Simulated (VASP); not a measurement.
Here is a VASP 6.6.1 calculation.

INCAR

```
  PREC = Accurate
  ENCUT = 600
  EDIFF = 1E-6
  ISMEAR = -1
  SIGMA = 0.08
  LREAL = F
  LASPH = T
  NELM = 100
  ALGO = Normal
  ISIF = 4
  LWAVE = F
  LCHARG = F
  GGA = PE
  IBRION = 2
  NSW = 50
  EDIFFG = -0.005
```

KPOINTS

```
Automatic mesh
0
Gamma
  9 9 5
```

The input POSCAR:

```
SnSe
1.0
    4.8997673498      0.0000000000      0.0000000000
   -2.4498836749      4.2433229976      0.0000000000
    0.0000000000      0.0000000000      5.8893849531
Sn Se
2 2
Direct
    0.3333333333      0.6666666667     -0.0458466306
    0.6666666667      0.3333333333      0.4541533694
    0.3333333333      0.6666666667      0.4218466306
    0.6666666667      0.3333333333      0.9218466306
```

Potentials or basis: VASP PAW PBE potentials, release 64 (Sn_d, Se).

Command:

```sh
$ cat potpaw_PBE.64/Sn_d/POTCAR potpaw_PBE.64/Se/POTCAR > POTCAR
$ mpirun -np 1 vasp_std > vasp.out
```

**Question.** What does it give for the band gap on the k mesh?

**Answer.** 0.66 eV (least direct gap 1.08 eV).

Step by step:
```
step  energy change (eV)  largest force (eV/Å)  pressure (GPa)  volume (Å³)
   1              0.0000                0.2610            6.12       122.45
   2             -0.0113                0.1801            5.97       122.45
   3             -0.0156                0.1101            5.84       122.45
   4             -0.0238                0.0944            5.77       122.45
   5             -0.0362                0.0484            5.67       122.45
   6             -0.0364                0.0417            5.66       122.45
   7             -0.0382                0.0212            5.63       122.45
   8             -0.0389                0.0032            5.61       122.45
   9             -0.0389                0.0006            5.61       122.45
```

Caveat: semilocal functionals underestimate gaps, and a narrow one can read as zero; spin-orbit coupling is left out, which moves the levels of the heavy elements. A k mesh can miss the band edges.

The PBE cell relaxation behind this (4 atoms in its input) took 6 min of wall time on one MPI rank of AMD EPYC 9R45 (Zen 5). The host was shared with other jobs.
